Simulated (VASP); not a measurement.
# Li4BrF3 (P6/mmm) in VASP: single point with PBE

Aim: the single point of Li4BrF3 with PBE.

Program: VASP 6.6.1. These are calculated values, not measurements. Logs are shortened: lines on timing, memory, paths and dates and some standing lists are left out, and cuts for length are marked.

## 1. The cell of the first run

Symmetry: P6/mmm, No. 191, hexagonal system. Conventional cell: a = 5.534 Å, b = 5.534 Å, c = 7.581 Å, α = 90.00°, β = 90.00°, γ = 120.00°. Li (site symmetry 3m) has 1 F at 1.61 Å within 2.1 Å. Within 4.2 Å of Br (site symmetry 6/mmm) lie 8 F at 3.20 to 3.79 Å and 12 Li at 3.58 Å. F (site symmetry 6/mmm) has 2 Br at 3.79 Å and 12 Li at 3.87 Å and 12 F at 4.96 Å within 5.0 Å. F (site symmetry -6m2) has 2 Li at 1.61 Å within 2.1 Å.

The cell was generated, and may not be a known phase.

## 2. Single point, PBE

Contents of INCAR:

```
SYSTEM = Li4BrF3
PREC = Accurate
ENCUT = 750
EDIFF = 1E-6
ISMEAR = 0
SIGMA = 0.15
LREAL = .FALSE.
LASPH = .TRUE.
NELM = 120
ALGO = Normal
ISIF = 2
LWAVE = .FALSE.
LCHARG = .FALSE.
GGA = PE
NBANDS = 30
GGA_COMPAT = .FALSE.
```

Contents of KPOINTS:

```
Automatic mesh
0
G
  3 3 2
  0 0 0
```

Contents of POSCAR:

```
Li4BrF3
1.0
    5.5341285678     -0.0000000037      0.0000000000
   -2.7670642807      4.7926959294      0.0000000000
    0.0000000000      0.0000000000      7.5805236308
Li Br F
4 1 3
Direct
    0.3333333333      0.6666666667      0.2121306418
    0.6666666667      0.3333333333      0.2121306418
    0.6666666667      0.3333333333      0.7878693582
    0.3333333333      0.6666666667      0.7878693582
    0.0000000000      0.0000000000      0.0000000000
    0.0000000000      0.0000000000      0.5000000000
    0.3333333333      0.6666666667      0.0000000000
    0.6666666667      0.3333333333      0.0000000000
```

Potentials or basis: VASP PAW PBE potentials, release 64 (Li_sv, Br, F).

The run is started by

```sh
> cat potpaw_PBE.64/Li_sv/POTCAR potpaw_PBE.64/Br/POTCAR potpaw_PBE.64/F/POTCAR > POTCAR
> mpirun -np 1 vasp_std > vasp.out
```

OUTCAR:

```text
SYSTEM = Li4BrF3
   PREC = Accurate
   ENCUT = 750
   EDIFF = 1E-6
   ISMEAR = 0
   LREAL = .FALSE.
   LASPH = .TRUE.
   NELM = 120
   ISIF = 2
   GGA = PE

 ion  position               nearest neighbor table
   1  0.333  0.667  0.212-   7 1.61
   2  0.667  0.333  0.212-   8 1.61
   3  0.667  0.333  0.788-   8 1.61
   4  0.333  0.667  0.788-   7 1.61
   5  0.000  0.000  0.000-
   6  0.000  0.000  0.500-
   7  0.333  0.667  0.000-   1 1.61   4 1.61
   8  0.667  0.333  0.000-   2 1.61   3 1.61

  LATTYP: Found a hexagonal cell.
 ALAT       =     5.5341285678
 C/A-ratio  =     1.3697772898

  Lattice vectors:

 A1 = (   5.5341285678,  -0.0000000037,   0.0000000000)
 A2 = (  -2.7670642807,   4.7926959294,   0.0000000000)
 A3 = (   0.0000000000,   0.0000000000,   7.5805236308)

Analysis of symmetry for initial positions (statically):
=====================================================================
 Subroutine PRICEL returns:
 Original cell was already a primitive cell.

 Routine SETGRP: Setting up the symmetry group for a
 hexagonal supercell.

 Subroutine GETGRP returns: Found 24 space group operations
 (whereof 24 operations were pure point group operations)
 out of a pool of 24 trial point group operations.

The static configuration has the point symmetry D_6h.

Analysis of symmetry for dynamics (positions and initial velocities):
=====================================================================
 Subroutine PRICEL returns:
 Original cell was already a primitive cell.

 Routine SETGRP: Setting up the symmetry group for a
 hexagonal supercell.

 Subroutine GETGRP returns: Found 24 space group operations
 (whereof 24 operations were pure point group operations)
 out of a pool of 24 trial point group operations.

The dynamic configuration has the point symmetry D_6h.

 Subroutine INISYM returns: Found 24 space group operations
 (whereof 24 operations are pure point group operations),
 and found     1 'primitive' translations

----------------------------------------------------------------------------------------

                                     Primitive cell
[... 83 lines left out ...]
   NELM   =    120;   NELMIN=  2; NELMDL= -5     # of ELM steps
   EDIFF  = 0.1E-05   stopping-criterion for ELM
   LREAL  =      F    real-space projection
   EDIFFG = 0.1E-04   stopping-criterion for IOM
   NSW    =      0    number of steps for IOM
   IBRION =     -1    ionic relax: 0-MD 1-quasi-New 2-CG
   NFREE  =      0    steps in history (QN), initial steepest desc. (CG)
   ISIF   =      2    stress and relaxation
   ISYM   =      2    0-nonsym 1-usesym 2-fastsym
   POTIM  = 0.5000    time-step for ionic-motion
   TEBEG  =    0.0;   TEEND  =   0.0 temperature during run
   PSTRESS=    0.0 pullay stress
   NELECT =      40.0000    total number of electrons
   NUPDOWN=      -1.0000    fix difference up-down
   EMIN   =  10.00;   EMAX   =-10.00  energy-range for DOS
   EFERMI =   0.00;   METHOD = LEGACY
   ISMEAR =     0;   SIGMA  =   0.15  broadening in eV -4-tet -1-fermi 0-gaus
   EFERMI_NEDOS =   21; number of points for ismear=-14 and -15
   IALGO  =     38    algorithm
   IMIX   =      4    mixing-type and parameters
     AMIX     =   0.40;   BMIX     =  1.00
     AMIX_MAG =   1.60;   BMIX_MAG =  1.00
  volume/ion in A,a.u.               =      25.13       169.60
  Fermi-wavevector in a.u.,A,eV,Ry     =   0.955694  1.805999 12.426887  0.913350
  Thomas-Fermi vector in A             =   2.084555
   LORBIT       =      0    0 simple, 1 ext, 2 COOP (PROOUT), +10 PAW based schemes
   GGA     = PE    functional components
   LHFCALC =     F    Hartree Fock is set to
   AEXX    =    0.0000 exact exchange contribution
   IVDW    =     0    specifies the selected vdW correction
   LEPSILON=     F    determine dielectric tensor
   LRPA    =     F    only Hartree local field effects (RPA)
 non-spin polarized calculation
 Gauss-broadening in eV      SIGMA  =   0.15
  energy-cutoff  :      750.00
  volume of cell :      201.06
 maximum number of plane-waves:      9430
 NGX is ok and might be reduce to    50

 number of electron      40.0000013 magnetization

 Free energy of the ion-electron system (eV)
  ---------------------------------------------------
  ext. energy  EPLUGINS =         0.00000000
  ---------------------------------------------------
  free energy    TOTEN  =       -27.20667783 eV

  energy without entropy =      -27.20664143  energy(sigma->0) =      -27.20665963

 E-fermi :  -0.9651     XC(G=0):  -5.9607

 val. band max:       -1.3856384190   @ k =   0.3333   0.0000   0.0000
 cond. band min:      -0.6089912885   @ k =   0.0000   0.0000   0.0000
 fundamental gap:      0.7766471305
 Fermi energy:        -0.9650977318

 k-point     1 :       0.0000    0.0000    0.0000
  band No.  band energies     occupation
      1     -47.6797      2.00000
      2     -47.6749      2.00000
      3     -47.6723      2.00000
      4     -47.6676      2.00000
      5     -23.0966      2.00000
      6     -22.9822      2.00000
[... 187 lines left out ...]
     29       7.6089      0.00000
     30       8.0645      0.00000

------------------------ aborting loop because EDIFF is reached ----------------------------------------

  FORCE on cell =-STRESS in cart. coord.  units (eV):
  Direction    XX          YY          ZZ          XY          YZ          ZX
  --------------------------------------------------------------------------------------
  -------------------------------------------------------------------------------------
  Total       -0.0371945     -0.0371945      0.3333799      0.0000000     -0.0000000     -0.0000000
  in kB       -0.2963880     -0.2963880      2.6565725      0.0000000     -0.0000000     -0.0000000
  external PRESSURE =       0.6879321 kB  Pullay stress =       0.0000000 kB

 VOLUME and BASIS-vectors are now :
 -----------------------------------------------------------------------------
  energy-cutoff  :      750.00
  volume of cell :      201.06
      direct lattice vectors                 reciprocal lattice vectors
     5.534128568 -0.000000004  0.000000000     0.180696922  0.104325417  0.000000000
    -2.767064281  4.792695929  0.000000000     0.000000000  0.208650834  0.000000000
     0.000000000  0.000000000  7.580523631     0.000000000  0.000000000  0.131917008

 POSITION                                       TOTAL-FORCE (eV/Angst)
 -----------------------------------------------------------------------------------
      0.00000      3.19513      1.60806        -0.000000      0.000000      0.058276
      2.76706      1.59757      1.60806         0.000000     -0.000000      0.058276
      2.76706      1.59757      5.97246        -0.000000      0.000000     -0.058276
      0.00000      3.19513      5.97246        -0.000000     -0.000000     -0.058276
      0.00000      0.00000      0.00000        -0.000000      0.000000      0.000000
      0.00000      0.00000      3.79026        -0.000000      0.000000      0.000000
      0.00000      3.19513      0.00000        -0.000000      0.000000      0.000000
      2.76706      1.59757      0.00000         0.000000     -0.000000      0.000000
 -----------------------------------------------------------------------------------
    total drift:                                0.000000     -0.000000     -0.000000

  FREE ENERGIE OF THE ION-ELECTRON SYSTEM (eV)
  ---------------------------------------------------
  free  energy   TOTEN  =       -27.2066778264 eV

  energy  without entropy=      -27.2066414253  energy(sigma->0) =      -27.20665963
```

OSZICAR:

```text
N       E                     dE             d eps       ncg     rms          rms(c)
DAV:   1     0.368384102798E+03    0.36838E+03   -0.20774E+04   360   0.159E+03
DAV:   2     0.166464769917E+02   -0.35174E+03   -0.33704E+03   466   0.351E+02
DAV:   3    -0.246297475680E+02   -0.41276E+02   -0.41045E+02   414   0.111E+02
DAV:   4    -0.339409099854E+02   -0.93112E+01   -0.92595E+01   714   0.295E+01
DAV:   5    -0.342370796207E+02   -0.29617E+00   -0.29616E+00   418   0.729E+00    0.124E+01
DAV:   6    -0.281105106760E+02    0.61266E+01   -0.20595E+01   390   0.222E+01    0.493E+00
DAV:   7    -0.276296004602E+02    0.48091E+00   -0.18277E+00   590   0.613E+00    0.288E+00
DAV:   8    -0.273145735725E+02    0.31503E+00   -0.33252E-01   428   0.339E+00    0.142E+00
DAV:   9    -0.272082351639E+02    0.10634E+00   -0.18205E-01   438   0.296E+00    0.562E-01
DAV:  10    -0.272073886953E+02    0.84647E-03   -0.11092E-01   572   0.161E+00    0.421E-01
DAV:  11    -0.272055840838E+02    0.18046E-02   -0.28397E-02   408   0.919E-01    0.177E-01
DAV:  12    -0.272058460779E+02   -0.26199E-03   -0.59360E-03   424   0.342E-01    0.841E-02
DAV:  13    -0.272065037457E+02   -0.65767E-03   -0.11683E-03   420   0.172E-01    0.489E-02
DAV:  14    -0.272066627378E+02   -0.15899E-03   -0.32881E-04   418   0.956E-02    0.107E-02
DAV:  15    -0.272066709020E+02   -0.81642E-05   -0.40890E-05   528   0.288E-02    0.716E-03
DAV:  16    -0.272066781192E+02   -0.72172E-05   -0.17884E-05   416   0.194E-02    0.553E-03
DAV:  17    -0.272066778264E+02    0.29272E-06   -0.43616E-06   410   0.106E-02
   1 F= -.27206678E+02 E0= -.27206660E+02  d E =-.364011E-04
```

stdout:

```text
POSCAR found type information on POSCAR LiBrF
 POSCAR found :  3 types and       8 ions
 scaLAPACK will be used
 LDA part: xc-table for (Slater+PW92), standard interpolation
 POSCAR, INCAR and KPOINTS ok, starting setup
 FFT: planning ... GRIDC
 FFT: planning ... GRID_SOFT
 FFT: planning ... GRID
 WAVECAR not read
 entering main loop
```

It took 96 s on 1 thread of Intel Xeon 8481C, shared host; peak memory 0.45 GiB.

What came out:

```
Free energy            : -27.2067 eV
Pressure               : 0.1 GPa
Largest force          : 0.058 eV/Å
Band gap on the k mesh : 0.78 eV (least direct gap 0.84 eV)
```

Forces on the atoms (eV/Å):
```
Li   0.000  0.000  0.058
Li   0.000  0.000  0.058
Li   0.000  0.000 -0.058
Li   0.000  0.000 -0.058
Br   0.000  0.000  0.000
F    0.000  0.000  0.000
F    0.000  0.000  0.000
F    0.000  0.000  0.000
```

Caveat: the k points lie up to 0.44 Å⁻¹ apart; semilocal functionals underestimate gaps, and a narrow one can read as zero. A k mesh can miss the band edges.
